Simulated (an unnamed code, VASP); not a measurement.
## BaTe: VASP beside the unnamed code

```
Ba Te
1.0
     4.86785    0.00000    0.00000
    -2.43392    4.21568    0.00000
     0.00000    0.00000   18.65499
Ba Te
4 4
Cartesian
  2.4339 1.4052 16.3632
  0.0000 2.8105 2.2917
  0.0000 2.8105 7.0357
  2.4339 1.4052 11.6192
  0.0000 0.0000 0.0000
  0.0000 0.0000 9.3275
  2.4339 1.4052 4.6637
  0.0000 2.8105 13.9912
```

Alike in both runs: task single point; functional PBE; k mesh 6 × 6 × 1; occupations gaussian, width 0.1 eV; no spin polarisation.

|  | VASP | unnamed code |
| --- | --- | --- |
| version | VASP 6.6.1 | unnamed code |
| potentials or method | VASP PAW PBE potentials, release 64 (Ba_sv, Te) | scalar-relativistic, plane waves, PAW |
| plane-wave cutoff (eV) | 520 | 420 |
| valence electrons in the cell | 64 | 104 |

|  | VASP | unnamed code | unnamed code less VASP |
| --- | --- | --- | --- |
| gap on the k mesh at the Fermi level (eV) | 1.49 | 1.55 | +0.061 |
| least direct gap on the mesh (eV) | 1.49 | 1.55 | +0.061 |
| pressure (GPa) | -1.8 | -2.1 | -0.23 |
| traceless stress, the component that is largest in VASP (GPa) | -2.85 | -2.87 | -0.020 |
| rms of the force components (eV/Å) | 0.041 | 0.042 | 0.0000 |

Atom by atom the forces differ by 0.000 eV/Å (rms over components). With one functional, cell and mesh, what is left measures potentials, basis and numerics. VASP's potentials hold 64 valence electrons a cell and the unnamed code's 104, so a difference there can come from the potentials and not from the codes.

Neither program's run includes spin-orbit coupling.

Time and hardware:

|  | VASP | unnamed code |
| --- | --- | --- |
| wall time | not given | 8.5 s |
| run on | 1 core | 1 thread |
| processor | virtual AMD Turin | Arm Neoverse V2 |
| launch command | `mpirun -np 1 vasp_std > vasp.out` | `dft run input.yaml --threads 1 --pin off --max-ram 2560MiB --backend cpu --events-out ev --progress --plain --runs-dir out` |

Each run was timed once on a host shared with other jobs, which can slow it. A run may also have computed things that aren't shown. The unnamed code was a development build.
